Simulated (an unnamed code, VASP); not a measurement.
# In2B3: VASP beside the unnamed code

```xyz
5
Lattice="1.6184 0.9344 7.2250 -1.6184 0.9344 7.2250 0.0000 -1.8688 7.2250" Properties=species:S:1:pos:R:3 pbc="T T T"
In    0.0000    0.0000    8.8488
In    0.0000    0.0000   12.8263
B     0.0000    0.0000    0.0000
B     0.0000    0.0000    3.6518
B     0.0000    0.0000   18.0232
```

Alike in both runs: functional PBE; k mesh 6 × 6 × 6; occupations gaussian, width 0.1 eV; no spin polarisation.

The unnamed code relaxed the structure, and its values are those at the end. VASP's run is a single point on that final structure, the one shown.

|  | VASP | unnamed code |
| --- | --- | --- |
| version | VASP 6.6.1 | unnamed code |
| potentials or method | VASP PAW PBE potentials, release 64 (In_d, B) | scalar-relativistic, plane waves, PAW |
| plane-wave cutoff (eV) | 520 | 420 |
| valence electrons in the cell | 35 | 35 |

|  | VASP | unnamed code | unnamed code less VASP |
| --- | --- | --- | --- |
| gap on the k mesh at the Fermi level (eV) | none | none | - |
| pressure (GPa) | -0.2 | -0.2 | -0.01 |
| rms of the force components (eV/Å) | 0.012 | 0.012 | 0.0000 |

A gap of «none» marks a metal or a gap that the smearing closes.

The k mesh is coarse, so the values compare programs but aren't converged.

Run times:

- unnamed code: 32 s of wall time on 1 thread of an Arm Neoverse V1, started by `dft run input.yaml --threads 1 --pin off --max-ram 2560MiB --backend cpu --events-out ev --progress --plain --runs-dir out`.

Each run was timed once on a host shared with other jobs, which can slow it. The unnamed code's time covers its whole relaxation, of 9 steps. The unnamed code was a development build.
